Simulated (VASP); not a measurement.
Input of a VASP 6.6.1 run:

INCAR

```
SYSTEM = SnO2
PREC     = Accurate       ! precision mode
ENCUT    = 520            ! plane-wave cutoff, eV
EDIFF    = 1E-7           ! SCF threshold, eV
ISMEAR   = 0              ! smearing method
SIGMA    = 0.05           ! smearing width, eV
LREAL    = .False.        ! projectors in reciprocal space
LASPH    = .True.         ! aspherical terms in the spheres
NELM     = 80             ! most SCF steps
ALGO     = Normal         ! electronic algorithm
ISIF     = 2              ! what is computed and relaxed
LWAVE    = .False.        ! write WAVECAR
LCHARG   = .False.        ! write CHGCAR
GGA      = PE             ! functional
NBANDS   = 35             ! bands
```

Contents of KPOINTS:

```
regular mesh
0
Gamma
  6 6 8
  0 0 0
```

POSCAR

```
SnO2
1.0
    4.7528685914      0.0000000000      0.0000000000
    0.0000000000      4.7528820433      0.0000000000
    0.0000000000      0.0000000000      3.3407913329
Sn O
2 4
Direct
    0.5000000000      0.5000000000      0.5000000000
    0.0000000000      0.0000000000      0.0000000000
    0.3138957232      0.3139536156      0.0000000000
    0.8138957232      0.1860463844      0.5000000000
    0.1861042768      0.8139536156      0.5000000000
    0.6861042768      0.6860463844      0.0000000000
```

Potentials or basis: VASP PAW PBE potentials, release 64 (Sn_d, O).

Run with:

```console
$ cat potpaw_PBE.64/Sn_d/POTCAR potpaw_PBE.64/O/POTCAR > POTCAR
$ mpirun -np 1 vasp_std > vasp.out
```

Question: What does it give for the pressure?

Answer: 0.4 GPa.

Question: Predict the band gap on the k mesh.

Answer: 0.59 eV.

Stress tensor (GPa, compression positive):
```
 2.71  0.00  0.00
 0.00  2.71  0.00
 0.00  0.00 -4.34
```

Caveat: the stress differs along the axes, from -4 to 3 GPa; semilocal functionals underestimate gaps, and a narrow one can read as zero; spin-orbit coupling is left out, which moves the levels of the heavy elements.

Cost: a run of the PBE single point behind this (6 atoms in its input) took 2.4 min of wall time on one MPI rank of Intel Xeon Platinum 8259CL (Skylake/Cascade Lake). The host was shared with other jobs.
